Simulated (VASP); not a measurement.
# PrB2 (P1) in VASP: single point with PBE

Aim: the single point of PrB2 with PBE.

Program: VASP 6.6.1. These are calculated values, not measurements. Logs are shortened: lines on timing, memory, paths and dates and some standing lists are left out, and cuts for length are marked.

## (1) The cell of the first run

The typed cell holds 3 atoms: a = 3.283 Å, b = 3.321 Å, c = 3.954 Å, α = 90.67°, β = 91.11°, γ = 60.67°.

## (2) Single point, PBE, collinear spin, ferromagnetic start

Contents of POSCAR:

```
PrB2
1.0
    1.6490510000      2.8389420000     -0.0316180000
   -1.6867160000      2.8606870000     -0.0194410000
   -0.0147860000     -0.0357930000      3.9542470000
Pr B
1 2
Direct
    0.9902540000      0.9815790000      0.0361630000
    0.3449250000      0.3217790000      0.4450640000
    0.6558790000      0.6817790000      0.4312810000
```

Contents of INCAR.step1:

```
ALGO     = Normal         # electronic algorithm
EDIFF    = 1E-7           # SCF threshold, eV
ENCUT    = 520            # plane-wave cutoff, eV
GGA      = PE             # functional
ISIF     = 2              # what is computed and relaxed
ISMEAR   = 1              # smearing method
ISPIN    = 2              # spin polarisation
LASPH    = T              # aspherical terms in the spheres
LCHARG   = T              # write CHGCAR
LMAXMIX  = 6              # l up to which the mixer works
LREAL    = F              # projectors in reciprocal space
LWAVE    = F              # write WAVECAR
MAGMOM   = 1.53 -0.02 -0.02 # initial moments
NBANDS   = 20             # bands
NELM     = 150            # most SCF steps
PREC     = Accurate       # precision mode
SIGMA    = 0.1699         # smearing width, eV
```

Contents of KPOINTS.step1:

```
Automatic mesh
0
Gamma
  6 6 5
  0 0.5 0
```

Contents of INCAR.step2:

```
ALGO     = Normal         # electronic algorithm
EDIFF    = 1E-7           # SCF threshold, eV
ENCUT    = 520            # plane-wave cutoff, eV
GGA      = PE             # functional
ICHARG   = 11             # starting density
ISIF     = 2              # what is computed and relaxed
ISMEAR   = -5             # smearing method
ISPIN    = 2              # spin polarisation
LASPH    = T              # aspherical terms in the spheres
LCHARG   = F              # write CHGCAR
LMAXMIX  = 6              # l up to which the mixer works
LORBIT   = 11             # projections on sites
LREAL    = F              # projectors in reciprocal space
LWAVE    = F              # write WAVECAR
MAGMOM   = 1.53 -0.02 -0.02 # initial moments
NBANDS   = 20             # bands
NEDOS    = 1001           # points of the DOS
NELM     = 150            # most SCF steps
PREC     = Accurate       # precision mode
SIGMA    = 0.1699         # smearing width, eV
```

Contents of KPOINTS.step2:

```
k-points
0
Gamma
  9 9 8
```

Potentials or basis: VASP PAW PBE potentials, release 64 (Pr, B).

Command:

```
$ cat potpaw_PBE.64/Pr/POTCAR potpaw_PBE.64/B/POTCAR > POTCAR
$ cp INCAR.step1 INCAR
$ cp KPOINTS.step1 KPOINTS
$ mpirun -np 1 vasp_std > vasp.out
$ cp INCAR.step2 INCAR
$ cp KPOINTS.step2 KPOINTS
$ mpirun -np 1 vasp_std > vasp.out
```

OUTCAR:

```text
EDIFF = 1E-7
   ENCUT = 520
   GGA = PE
   ICHARG = 11
   ISIF = 2
   ISMEAR = -5
   ISPIN = 2
   LASPH = T
   LORBIT = 11
   LREAL = F
   NELM = 150
   PREC = Accurate

 ion  position               nearest neighbor table
   1  0.990  0.982  0.036-   3 2.41   3 2.45   2 2.47   2 2.51   2 2.53   3 2.56
   2  0.345  0.322  0.445-   3 1.85   3 1.92   3 1.97   1 2.47   1 2.51   1 2.53
   3  0.656  0.682  0.431-   2 1.85   2 1.92   2 1.97   1 2.41   1 2.45   1 2.56

  LATTYP: Found a triclinic cell.
 ALAT       =     3.2832850284
 B/A-ratio  =     1.0160129476
 C/A-ratio  =     1.2044146643
 COS(alpha) =     0.0073301432
 COS(beta)  =     0.0193338990
 COS(gamma) =     0.4966411899

  Lattice vectors:

 A1 = (   1.6490510000,   2.8389420000,  -0.0316180000)
 A2 = (   3.3357670000,  -0.0217450000,  -0.0121770000)
 A3 = (   0.0147860000,   0.0357930000,  -3.9542470000)

Analysis of symmetry for initial positions (statically):
=====================================================================
 Subroutine PRICEL returns:
 Original cell was already a primitive cell.

 Routine SETGRP: Setting up the symmetry group for a
 triclinic supercell.

 Subroutine GETGRP returns: Found  1 space group operations
 (whereof  1 operations were pure point group operations)
 out of a pool of  2 trial point group operations.

The static configuration has the point symmetry C_1 .

Analysis of symmetry for dynamics (positions and initial velocities):
=====================================================================
 Subroutine PRICEL returns:
 Original cell was already a primitive cell.

 Routine SETGRP: Setting up the symmetry group for a
 triclinic supercell.

 Subroutine GETGRP returns: Found  1 space group operations
 (whereof  1 operations were pure point group operations)
 out of a pool of  2 trial point group operations.

The dynamic configuration has the point symmetry C_1 .

Analysis of structural, dynamic, and magnetic symmetry:
=====================================================================
 Subroutine PRICEL returns:
 Original cell was already a primitive cell.

 Routine SETGRP: Setting up the symmetry group for a
 triclinic supercell.

 Subroutine GETGRP returns: Found  1 space group operations
 (whereof  1 operations were pure point group operations)
 out of a pool of  2 trial point group operations.

The overall configuration has the point symmetry C_1 .

 Subroutine INISYM returns: Found  1 space group operations
 (whereof  1 operations are pure point group operations),
 and found     1 'primitive' translations

----------------------------------------------------------------------------------------

                                     Primitive cell

  volume of cell :      37.5851

  direct lattice vectors                    reciprocal lattice vectors
     1.649051000  2.838942000 -0.031618000     0.300947939  0.177463249  0.002731685
    -1.686716000  2.860687000 -0.019441000    -0.298648600  0.173480512  0.000453581
    -0.014786000 -0.035793000  3.954247000     0.000938066  0.002271904  0.252916722

  length of vectors
     3.283285028  3.320981621  3.954436635     0.349385645  0.345379038  0.252928665

  position of ions in fractional coordinates (direct lattice)
     0.990254000  0.981579000  0.036163000
     0.344925000  0.321779000  0.445064000
     0.655879000  0.681779000  0.431281000

  ion indices of the primitive-cell ions
   primitive index   ion index
                 1           1
                 2           2
                 3           3

----------------------------------------------------------------------------------------

 KPOINTS: k-points

Automatic generation of k-mesh.
 Grid dimensions read from file:
 generate k-points for:    9    9    8

 Generating k-lattice:

  Cartesian coordinates                     Fractional coordinates (reciprocal lattice)
     0.033438660  0.019718139  0.000303521     0.111111111 -0.000000000 -0.000000000
    -0.033183178  0.019275612  0.000050398     0.000000000  0.111111111 -0.000000000
     0.000117258  0.000283988  0.031614590     0.000000000  0.000000000  0.125000000

  Length of vectors
     0.038820627  0.038375449  0.031616083

  Shift w.r.t. Gamma in fractional coordinates (k-lattice)
     0.000000000  0.000000000  0.000000000

 TETIRR: Found   1942 inequivalent tetrahedra from     3888

 Subroutine IBZKPT returns following result:
 ===========================================

 Found    325 irreducible k-points:

 Following reciprocal coordinates:
            Coordinates               Weight
  0.000000  0.000000  0.000000      1.000000
  0.111111 -0.000000  0.000000      2.000000
  0.222222 -0.000000  0.000000      2.000000
  0.333333  0.000000  0.000000      2.000000
  0.444444 -0.000000  0.000000      2.000000
 -0.000000  0.111111  0.000000      2.000000
[... 16 lines left out ...]
 -0.111111  0.222222  0.000000      2.000000
 -0.000000  0.333333  0.000000      2.000000
 [... further k-points ...]
   k-points           NKPTS =    325   k-points in BZ     NKDIM =    325   number of bands    NBANDS=     20
   number of dos      NEDOS =   1001   number of ions     NIONS =      3
   total plane-waves  NPLWV =  20160
   dimension x,y,z NGX =    24 NGY =   28 NGZ =   30
   dimension x,y,z NGXF=    48 NGYF=   56 NGZF=   60
   ions per type =               1   2
   NGX,Y,Z   is equivalent  to a cutoff of  12.15, 14.02, 12.61 a.u.
   NGXF,Y,Z  is equivalent  to a cutoff of  24.30, 28.03, 25.22 a.u.
 SYSTEM =  unknown system
   PREC   = accura    normal or accurate (medium, high low for compatibility)
   ISTART =      0    job   : 0-new  1-cont  2-samecut
   ICHARG =     11    charge: 1-file 2-atom 10-const
   ISPIN  =      2    spin polarized calculation?
   LNONCOLLINEAR =      F non collinear calculations
   LSORBIT =      F    spin-orbit coupling
   LASPH  =      T    aspherical Exc in radial PAW
   ENCUT  =  520.0 eV  38.22 Ry    6.18 a.u.   6.10  6.17  7.35*2*pi/ulx,y,z
   NELM   =    150;   NELMIN=  2; NELMDL=  0     # of ELM steps
   EDIFF  = 0.1E-06   stopping-criterion for ELM
   LREAL  =      F    real-space projection
   EDIFFG = 0.1E-05   stopping-criterion for IOM
   NSW    =      0    number of steps for IOM
   IBRION =     -1    ionic relax: 0-MD 1-quasi-New 2-CG
   NFREE  =      0    steps in history (QN), initial steepest desc. (CG)
   ISIF   =      2    stress and relaxation
   ISYM   =      2    0-nonsym 1-usesym 2-fastsym
   POTIM  = 0.5000    time-step for ionic-motion
   TEBEG  =    0.0;   TEEND  =   0.0 temperature during run
   PSTRESS=    0.0 pullay stress
   NELECT =      19.0000    total number of electrons
   NUPDOWN=      -1.0000    fix difference up-down
   EMIN   =  10.00;   EMAX   =-10.00  energy-range for DOS
   EFERMI =   0.00;   METHOD = LEGACY
   ISMEAR =    -5;   SIGMA  =   0.17  broadening in eV -4-tet -1-fermi 0-gaus
   EFERMI_NEDOS =   21; number of points for ismear=-14 and -15
   IALGO  =     38    algorithm
   IMIX   =      4    mixing-type and parameters
     AMIX     =   0.40;   BMIX     =  1.00
     AMIX_MAG =   1.60;   BMIX_MAG =  1.00
  volume/ion in A,a.u.               =      12.53        84.55
  Fermi-wavevector in a.u.,A,eV,Ry     =   1.304129  2.464447 23.140156  1.700753
  Thomas-Fermi vector in A             =   2.435086
   LORBIT       =     11    0 simple, 1 ext, 2 COOP (PROOUT), +10 PAW based schemes
   GGA     = PE    functional components
   LHFCALC =     F    Hartree Fock is set to
   AEXX    =    0.0000 exact exchange contribution
   IVDW    =     0    specifies the selected vdW correction
   LEPSILON=     F    determine dielectric tensor
   LRPA    =     F    only Hartree local field effects (RPA)
 spin polarized calculation
 Fermi weights with tetrahedron method with Bloechl corrections
  energy-cutoff  :      520.00
  volume of cell :       37.59
 maximum number of plane-waves:      1026

 number of electron      19.0000001 magnetization       1.5957104

 Free energy of the ion-electron system (eV)
  ---------------------------------------------------
  ext. energy  EPLUGINS =         0.00000000
  ---------------------------------------------------
  free energy    TOTEN  =       -19.43703491 eV

  energy without entropy =      -19.43703491  energy(sigma->0) =      -19.43703491

 E-fermi :   7.9697     XC(G=0): -11.8973

 val. band max:        8.0324773021   @ k =   0.1111   0.3333   0.0000
 cond. band min:       7.9543827452   @ k =  -0.2222   0.3333   0.3750
 fundamental gap:     -0.0780945569
 Fermi energy:         7.9696823404

 spin component 1

 k-point     1 :       0.0000    0.0000    0.0000
  band No.  band energies     occupation
      1     -27.6368      1.00000
      2      -9.8770      1.00000
      3      -8.5208      1.00000
      4      -8.4833      1.00000
      5      -2.2491      1.00000
      6       5.3193      1.00000
[... 12 lines left out ...]
     19      12.9169      0.00000
     20      13.4595      0.00000
[... 507 lines left out ...]
 k-point    24 :      -0.0000    0.3333    0.0000
  band No.  band energies     occupation
      1     -27.3881      1.00000
      2     -10.4293      1.00000
      3      -9.4585      1.00000
      4      -8.8894      1.00000
      5      -0.4852      1.00000
      6       2.7559      1.00000
[... 12 lines left out ...]
     19      13.0325      0.00000
     20      14.6759      0.00000

 [... further k-points ...]

 spin component 2

 k-point     1 :       0.0000    0.0000    0.0000
  band No.  band energies     occupation
      1     -26.9280      1.00000
      2      -9.3571      1.00000
      3      -7.9756      1.00000
      4      -7.9367      1.00000
      5      -2.1950      1.00000
      6       5.5287      1.00000
[... 12 lines left out ...]
     19      13.1612      0.00000
     20      13.7102      0.00000
[... 507 lines left out ...]
 k-point    24 :      -0.0000    0.3333    0.0000
  band No.  band energies     occupation
      1     -26.6675      1.00000
      2      -9.9633      1.00000
      3      -8.9060      1.00000
      4      -8.3610      1.00000
      5      -0.4224      1.00000
      6       2.8160      1.00000
[... 12 lines left out ...]
     19      13.2827      0.00000
     20      14.8984      0.00000

 [... further k-points ...]
[... 5 lines left out ...]
  --------------------------------------------------------------------------------------
  -------------------------------------------------------------------------------------
  Total       -2.5098176     -1.5470971      1.4986767      1.0555106     -0.4447221      0.3727800
  in kB     -106.9884008    -65.9495932     63.8855267     44.9942615    -18.9575965     15.8908516
  external PRESSURE =     -36.3508225 kB  Pullay stress =       0.0000000 kB

 VOLUME and BASIS-vectors are now :
 -----------------------------------------------------------------------------
  energy-cutoff  :      520.00
  volume of cell :       37.59
      direct lattice vectors                 reciprocal lattice vectors
     1.649051000  2.838942000 -0.031618000     0.300947939  0.177463249  0.002731685
    -1.686716000  2.860687000 -0.019441000    -0.298648600  0.173480512  0.000453581
    -0.014786000 -0.035793000  3.954247000     0.000938066  0.002271904  0.252916722

 POSITION                                       TOTAL-FORCE (eV/Angst)
 -----------------------------------------------------------------------------------
     -0.02320      5.61797      0.09260        -0.254643      0.672257     -3.435716
      0.01947      1.88380      1.74273        -0.590351     -0.090137      1.370396
     -0.07477      3.79692      1.67140         0.844994     -0.582120      2.065321
 -----------------------------------------------------------------------------------
    total drift:                               -0.000090     -0.007110      0.049526

  FREE ENERGIE OF THE ION-ELECTRON SYSTEM (eV)
  ---------------------------------------------------
  free  energy   TOTEN  =       -19.4370349063 eV

  energy  without entropy=      -19.4370349063  energy(sigma->0) =      -19.43703491

 total charge

# of ion       s       p       d       f       tot
--------------------------------------------------
    1        1.973   5.341   0.863   1.933  10.109
    2        0.683   1.135   0.000   0.000   1.818
    3        0.690   1.143   0.000   0.000   1.833
--------------------------------------------------
tot          3.346   7.619   0.863   1.933  13.760

 magnetization (x)

# of ion       s       p       d       f       tot
--------------------------------------------------
    1       -0.008  -0.029   0.025   1.397   1.386
    2       -0.004  -0.025   0.000   0.000  -0.029
    3       -0.004  -0.021   0.000   0.000  -0.025
--------------------------------------------------
tot         -0.016  -0.075   0.025   1.397   1.332
```

Wall time 9.9 min (1 thread of Intel Xeon Platinum 8488C (Sapphire Rapids), shared host); peak memory 0.47 GiB.

What came out:

| Quantity | Value |
| --- | --- |
| Net moment | 1.60 μB per cell |
| Site moments | Pr +1.39; B -0.03 μB |
| Valence electrons inside the program's atomic spheres | Pr 10.11; B 1.82, 1.83 |

Levels at points of the mesh, in eV from the Fermi level:
Spin up:
```
           k point  band 8  band 9  band 10  band 11  band 12  band 13
(0.00, 0.00, 0.00)   -1.54   -0.77    -0.47     0.15     0.17     0.33
(0.00, 0.00, 0.50)   -1.45   -0.74    -0.39     0.41     0.49     0.61
```
Spin down:
| k point | band 6 | band 7 | band 8 | band 9 | band 10 | band 11 | band 12 | band 13 |
| --- | --- | --- | --- | --- | --- | --- | --- | --- |
| (0.00, 0.00, 0.00) | -2.44 | -2.16 | -1.42 | 0.14 | 0.60 | 0.98 | 1.11 | 1.19 |
| (0.00, 0.00, 0.50) | -4.25 | -1.89 | -1.17 | 0.17 | 1.04 | 1.19 | 1.30 | 1.58 |

Caveat: the k points lie up to 0.37 Å⁻¹ apart; the magnetic or orbital state may not be the lowest; spin-orbit coupling is left out, which moves the levels of the heavy elements; semilocal functionals describe open f shells poorly, which spoils levels, moments and volumes. The state reached can hang on the start; a lower one may exist.
